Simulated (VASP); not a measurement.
# Sc12H4C in VASP: a series of runs

The runs below take Sc12H4C through single point, with PBE+D3(BJ).

All numbers are computed with VASP 6.6.1; they aren't measurements. Logs are shortened: lines on timing, memory, paths and dates and some standing lists are left out, and cuts for length are marked.

**1. The cell of the first run**

The cell holds a slab with vacuum, 17 atoms: a = 6.620 Å, b = 6.620 Å, c = 17.276 Å, α = 90.00°, β = 90.00°, γ = 60.00°.

**2. Single point, PBE+D3(BJ)**

INCAR

```
PREC = Accurate
ENCUT = 520
EDIFF = 1E-6
ISMEAR = 0
SIGMA = 0.1
LREAL = F
LASPH = T
NELM = 120
ALGO = Normal
ISIF = 2
LWAVE = F
LCHARG = F
GGA = PE
IVDW = 12
NBANDS = 84
GGA_COMPAT = F
NELMDL = -8
```

KPOINTS

```
regular mesh
0
Gamma
  4 4 1
```

POSCAR

```
Sc12H4C
1.0
    6.6200000000      0.0000000000      0.0000000000
    3.3100000000      5.7330880000      0.0000000000
    0.0000000000      0.0000000000     17.2761400000
Sc C H
12 1 4
Direct
    0.0000000000      0.0000000000      0.0578833003
    0.5000000000      0.0000000000      0.0578833003
    0.0000000000      0.5000000000      0.0578833003
    0.5000000000      0.5000000000      0.0578833003
   -0.1669228420      0.3351532368      0.1999920121
    0.3317145478      0.3337787594      0.2022489978
   -0.1670552108      0.8318919926      0.1997369783
    0.3351016652      0.8323395699      0.2000710807
    0.0034440256     -0.0016753624      0.3398190800
    0.4997576173     -0.0052934823      0.3435821312
   -0.0046049179      0.5022844582      0.3425714888
    0.4997113730      0.5048600335      0.3435773848
    0.4974331647      0.2633901660      0.5411040313
    0.6546307117      0.1098760389      0.5189634953
    0.5003444552      0.4220693979      0.5247110176
    0.3413052801      0.2692398931      0.5168838641
    0.4933446184      0.2527367450      0.6043555447
```

Potentials or basis: VASP PAW PBE potentials, release 64 (Sc_sv, C, H).

Started as:

```
> cat potpaw_PBE.64/Sc_sv/POTCAR potpaw_PBE.64/C/POTCAR potpaw_PBE.64/H/POTCAR > POTCAR
> mpirun -np 1 vasp_std > vasp.out
```

OUTCAR:

```text
PREC = Accurate
   ENCUT = 520
   EDIFF = 1E-6
   ISMEAR = 0
   LREAL = F
   LASPH = T
   NELM = 120
   ISIF = 2
   GGA = PE
   IVDW = 12
   NELMDL = -8
 IVDW          = 12

 ion  position               nearest neighbor table
   1  0.000  0.000  0.058-   7 3.11   5 3.12   8 3.12   3 3.31   3 3.31   4 3.31   4 3.31   2 3.31
                             2 3.31
   2  0.500  0.000  0.058-   7 3.11   8 3.11   6 3.14   4 3.31   3 3.31   4 3.31   3 3.31   1 3.31
                             1 3.31
   3  0.000  0.500  0.058-   7 3.10   5 3.11   6 3.14   1 3.31   1 3.31   2 3.31   2 3.31   4 3.31
                             4 3.31
   4  0.500  0.500  0.058-   8 3.11   5 3.11   6 3.15   2 3.31   1 3.31   2 3.31   1 3.31   3 3.31
                             3 3.31
   5  0.833  0.335  0.200-   9 3.09  11 3.10   3 3.11   4 3.11   1 3.12  12 3.13   7 3.29   8 3.29
                             6 3.30   6 3.32   8 3.33   7 3.33
   6  0.332  0.334  0.202-  11 3.10  12 3.12  10 3.12   3 3.14   2 3.14   4 3.15   5 3.30   7 3.30
                             8 3.31   8 3.31   7 3.32   5 3.32
   7  0.833  0.832  0.200-   9 3.10   3 3.10   2 3.11  11 3.11   1 3.11  10 3.13   5 3.29   8 3.29
                             6 3.30   6 3.32   8 3.33   5 3.33
   8  0.335  0.832  0.200-   9 3.07  10 3.11   4 3.11   2 3.11  12 3.11   1 3.12   5 3.29   7 3.29
                             6 3.31   6 3.31   7 3.33   5 3.33
   9  0.003  0.998  0.340-   8 3.07   5 3.09   7 3.10  10 3.27  12 3.28  11 3.31  11 3.31  12 3.34
                            10 3.35
  10  0.500  0.995  0.344-   8 3.11   6 3.12   7 3.13  12 3.24  11 3.27   9 3.27   9 3.35  11 3.35
                            12 3.38
  11  0.995  0.502  0.343-   6 3.10   5 3.10   7 3.11  10 3.27  12 3.27   9 3.31   9 3.31  12 3.35
                            10 3.35
  12  0.500  0.505  0.344-   8 3.11   6 3.12   5 3.13  10 3.24  11 3.27   9 3.28   9 3.34  11 3.35
                            10 3.38
  13  0.497  0.263  0.541-  17 1.10  15 1.10  14 1.10  16 1.10
  14  0.655  0.110  0.519-  13 1.10
  15  0.500  0.422  0.525-  13 1.10
  16  0.341  0.269  0.517-  13 1.10
  17  0.493  0.253  0.604-  13 1.10

  LATTYP: Found a hexagonal cell.
 ALAT       =     6.6199998501
 C/A-ratio  =     2.6096888808

  Lattice vectors:

 A1 = (  -3.3100000000,  -5.7330880000,   0.0000000000)
 A2 = (   6.6200000000,   0.0000000000,   0.0000000000)
 A3 = (   0.0000000000,   0.0000000000,  17.2761400000)

Analysis of symmetry for initial positions (statically):
=====================================================================
 Subroutine PRICEL returns:
 Original cell was already a primitive cell.

 Routine SETGRP: Setting up the symmetry group for a
 hexagonal supercell.

 Subroutine GETGRP returns: Found  1 space group operations
 (whereof  1 operations were pure point group operations)
 out of a pool of 24 trial point group operations.

The static configuration has the point symmetry C_1 .

Analysis of symmetry for dynamics (positions and initial velocities):
=====================================================================
 Subroutine PRICEL returns:
 Original cell was already a primitive cell.

 Routine SETGRP: Setting up the symmetry group for a
 hexagonal supercell.

 Subroutine GETGRP returns: Found  1 space group operations
 (whereof  1 operations were pure point group operations)
 out of a pool of 24 trial point group operations.

The dynamic configuration has the point symmetry C_1 .

 Subroutine INISYM returns: Found  1 space group operations
 (whereof  1 operations are pure point group operations),
 and found     1 'primitive' translations

----------------------------------------------------------------------------------------

                                     Primitive cell

  volume of cell :     655.6821

  direct lattice vectors                    reciprocal lattice vectors
     6.620000000  0.000000000  0.000000000     0.151057402 -0.087213034  0.000000000
     3.310000000  5.733088000  0.000000000     0.000000000  0.174426068  0.000000000
     0.000000000  0.000000000 17.276140000     0.000000000  0.000000000  0.057883300

  length of vectors
     6.620000000  6.619999850 17.276140000     0.174426065  0.174426068  0.057883300

  position of ions in fractional coordinates (direct lattice)
     0.000000000  0.000000000  0.057883300
     0.500000000  0.000000000  0.057883300
     0.000000000  0.500000000  0.057883300
     0.500000000  0.500000000  0.057883300
     0.833077158  0.335153237  0.199992012
     0.331714548  0.333778759  0.202248998
[... 9 lines left out ...]
     0.341305280  0.269239893  0.516883864
     0.493344618  0.252736745  0.604355545

  ion indices of the primitive-cell ions
   primitive index   ion index
                 1           1
                 2           2
                 3           3
                 4           4
                 5           5
                 6           6
[... 9 lines left out ...]
                16          16
                17          17

----------------------------------------------------------------------------------------

 KPOINTS: regular mesh

Automatic generation of k-mesh.
 Grid dimensions read from file:
 generate k-points for:    4    4    1

 Generating k-lattice:

  Cartesian coordinates                     Fractional coordinates (reciprocal lattice)
     0.037764350 -0.021803259  0.000000000     0.250000000  0.000000000  0.000000000
     0.000000000  0.043606517  0.000000000     0.000000000  0.250000000  0.000000000
     0.000000000  0.000000000  0.057883300     0.000000000  0.000000000  1.000000000

  Length of vectors
     0.043606516  0.043606517  0.057883300

  Shift w.r.t. Gamma in fractional coordinates (k-lattice)
     0.000000000  0.000000000  0.000000000

 Subroutine IBZKPT returns following result:
 ===========================================

 Found     10 irreducible k-points:

 Following reciprocal coordinates:
            Coordinates               Weight
  0.000000  0.000000  0.000000      1.000000
  0.250000 -0.000000  0.000000      2.000000
  0.250000  0.250000  0.000000      2.000000
  0.000000  0.250000  0.000000      2.000000
  0.500000 -0.000000  0.000000      1.000000
  0.500000  0.500000  0.000000      1.000000
  0.000000  0.500000  0.000000      1.000000
  0.500000  0.250000  0.000000      2.000000
  0.250000  0.500000  0.000000      2.000000
 -0.250000  0.250000  0.000000      2.000000
   k-points           NKPTS =     10   k-points in BZ     NKDIM =     10   number of bands    NBANDS=     84
   number of dos      NEDOS =    301   number of ions     NIONS =     17
   total plane-waves  NPLWV = 320000
   dimension x,y,z NGX =    50 NGY =   50 NGZ =  128
   dimension x,y,z NGXF=   100 NGYF=  100 NGZF=  256
   ions per type =              12   1   4
   NGX,Y,Z   is equivalent  to a cutoff of  12.56, 12.56, 12.32 a.u.
   NGXF,Y,Z  is equivalent  to a cutoff of  25.11, 25.11, 24.63 a.u.
 SYSTEM =  unknown system
   PREC   = accura    normal or accurate (medium, high low for compatibility)
   ISTART =      0    job   : 0-new  1-cont  2-samecut
   ICHARG =      2    charge: 1-file 2-atom 10-const
   ISPIN  =      1    spin polarized calculation?
   LNONCOLLINEAR =      F non collinear calculations
   LSORBIT =      F    spin-orbit coupling
   LASPH  =      T    aspherical Exc in radial PAW
   ENCUT  =  520.0 eV  38.22 Ry    6.18 a.u.  12.31 12.31 32.12*2*pi/ulx,y,z
   NELM   =    120;   NELMIN=  2; NELMDL= -8     # of ELM steps
   EDIFF  = 0.1E-05   stopping-criterion for ELM
   LREAL  =      F    real-space projection
   EDIFFG = 0.1E-04   stopping-criterion for IOM
   NSW    =      0    number of steps for IOM
   IBRION =     -1    ionic relax: 0-MD 1-quasi-New 2-CG
   NFREE  =      0    steps in history (QN), initial steepest desc. (CG)
   ISIF   =      2    stress and relaxation
   ISYM   =      2    0-nonsym 1-usesym 2-fastsym
   POTIM  = 0.5000    time-step for ionic-motion
   TEBEG  =    0.0;   TEEND  =   0.0 temperature during run
   PSTRESS=    0.0 pullay stress
   NELECT =     140.0000    total number of electrons
   NUPDOWN=      -1.0000    fix difference up-down
   EMIN   =  10.00;   EMAX   =-10.00  energy-range for DOS
   EFERMI =   0.00;   METHOD = LEGACY
   ISMEAR =     0;   SIGMA  =   0.10  broadening in eV -4-tet -1-fermi 0-gaus
   EFERMI_NEDOS =   21; number of points for ismear=-14 and -15
   IALGO  =     38    algorithm
   IMIX   =      4    mixing-type and parameters
     AMIX     =   0.40;   BMIX     =  1.00
     AMIX_MAG =   1.60;   BMIX_MAG =  1.00
  volume/ion in A,a.u.               =      38.57       260.28
  Fermi-wavevector in a.u.,A,eV,Ry     =   0.978483  1.849064 13.026599  0.957428
  Thomas-Fermi vector in A             =   2.109262
   LORBIT       =      0    0 simple, 1 ext, 2 COOP (PROOUT), +10 PAW based schemes
   GGA     = PE    functional components
   LHFCALC =     F    Hartree Fock is set to
   AEXX    =    0.0000 exact exchange contribution
   IVDW    =    12    specifies the selected vdW correction
   LEPSILON=     F    determine dielectric tensor
   LRPA    =     F    only Hartree local field effects (RPA)
 non-spin polarized calculation
 Gauss-broadening in eV      SIGMA  =   0.10
  energy-cutoff  :      520.00
  volume of cell :      655.68
 maximum number of plane-waves:     17741
 NGX is ok and might be reduce to    50

 number of electron     140.0000005 magnetization

 Free energy of the ion-electron system (eV)
  ---------------------------------------------------
  ext. energy  EPLUGINS =         0.00000000
  ---------------------------------------------------
  free energy    TOTEN  =       -93.11645404 eV

  energy without entropy =      -92.97447318  energy(sigma->0) =      -93.04546361

 E-fermi :   0.2423     XC(G=0):  -5.9045

 val. band max:        0.2339784475   @ k =   0.5000   0.5000   0.0000
 cond. band min:       0.2453175736   @ k =   0.5000   0.5000   0.0000
 fundamental gap:      0.0113391261
 Fermi energy:         0.2423116210

 k-point     1 :       0.0000    0.0000    0.0000
  band No.  band energies     occupation
      1     -49.4735      2.00000
      2     -49.4545      2.00000
      3     -49.4444      2.00000
      4     -49.4372      2.00000
      5     -49.4322      2.00000
      6     -49.4249      2.00000
[... 74 lines left out ...]
     81       1.4886      0.00000
     82       1.5215      0.00000

 k-point     2 :       0.2500   -0.0000    0.0000
  band No.  band energies     occupation
      1     -49.4689      2.00000
      2     -49.4500      2.00000
      3     -49.4445      2.00000
      4     -49.4417      2.00000
      5     -49.4323      2.00000
      6     -49.4250      2.00000
[... 74 lines left out ...]
     81       1.2185      0.00000
     82       1.3246      0.00000
[... 593 lines left out ...]
     81       0.8489      0.00000
     82       1.1096      0.00000

 k-point    10 :      -0.2500    0.2500    0.0000
  band No.  band energies     occupation
      1     -49.4615      2.00000
      2     -49.4494      2.00000
      3     -49.4443      2.00000
      4     -49.4429      2.00000
      5     -49.4323      2.00000
      6     -49.4306      2.00000
[... 74 lines left out ...]
     81       0.8453      0.00000
     82       1.1033      0.00000
 [bands above 82 left out]

------------------------ aborting loop because EDIFF is reached ----------------------------------------

 Edisp (eV)   -3.51776

 E8    (eV) :    -1.7328

  FORCE on cell =-STRESS in cart. coord.  units (eV):
  Direction    XX          YY          ZZ          XY          YZ          ZX
  --------------------------------------------------------------------------------------
  -------------------------------------------------------------------------------------
  Total      -4.19887    -4.20723    -0.07037    -0.01217     0.01407     0.02131
  in kB     -10.26005   -10.28049    -0.17195    -0.02974     0.03439     0.05208
  external pressure =       -6.90 kB  Pullay stress =        0.00 kB

 VOLUME and BASIS-vectors are now :
 -----------------------------------------------------------------------------
  energy-cutoff  :      520.00
  volume of cell :      655.68
      direct lattice vectors                 reciprocal lattice vectors
     6.620000000  0.000000000  0.000000000     0.151057402 -0.087213034  0.000000000
     3.310000000  5.733088000  0.000000000     0.000000000  0.174426068  0.000000000
     0.000000000  0.000000000 17.276140000     0.000000000  0.000000000  0.057883300

 POSITION                                       TOTAL-FORCE (eV/Angst)
 -----------------------------------------------------------------------------------
      0.00000      0.00000      1.00000         0.007032     -0.001609     -0.000480
      3.31000      0.00000      1.00000        -0.008162     -0.007279     -0.008632
      1.65500      2.86654      1.00000        -0.005810      0.000448     -0.013008
      4.96500      2.86654      1.00000         0.003609      0.007211     -0.000888
      6.62433      1.92146      3.45509        -0.003865      0.006012     -0.013377
      3.30076      1.91358      3.49408         0.013783      0.003637     -0.016098
[... 9 lines left out ...]
      3.15063      1.54358      8.92976        -0.032917     -0.002875     -0.016957
      4.10250      1.44896     10.44093         0.004696      0.008448      0.022490
 -----------------------------------------------------------------------------------
    total drift:                                0.000227     -0.000095     -0.000613

  FREE ENERGIE OF THE ION-ELECTRON SYSTEM (eV)
  ---------------------------------------------------
  free  energy   TOTEN  =       -96.6342157009 eV

  energy  without entropy=      -96.4922348481  energy(sigma->0) =      -96.56322527
```

It took 17 min on 1 thread of Oxide Virtual Turin-like, shared host; peak memory 0.83 GiB.

Results:

* Free energy: -96.6342 eV
* Largest force: 0.042 eV/Å
* Band gap on the k mesh: zero (bands 70 and 71 overlap by 0.03 eV)
* Dispersion energy per atom: -0.207 eV

Forces in eV/Å, atoms in the order of the input:
```
Sc   0.007 -0.002  0.000
Sc  -0.008 -0.007 -0.009
Sc  -0.006  0.000 -0.013
Sc   0.004  0.007 -0.001
Sc  -0.004  0.006 -0.013
Sc   0.014  0.004 -0.016
Sc  -0.004 -0.007  0.006
Sc  -0.003 -0.002 -0.027
Sc   0.001  0.002  0.016
Sc   0.001  0.006  0.024
Sc  -0.002 -0.001  0.013
Sc  -0.001 -0.006  0.016
C   -0.003 -0.014 -0.001
H    0.012 -0.027 -0.016
H    0.020  0.034  0.015
H   -0.033 -0.003 -0.017
H    0.005  0.008  0.022
```

Caveat: there is no dipole correction, which matters where the two faces differ.

(Continued in part 2 of 2.)
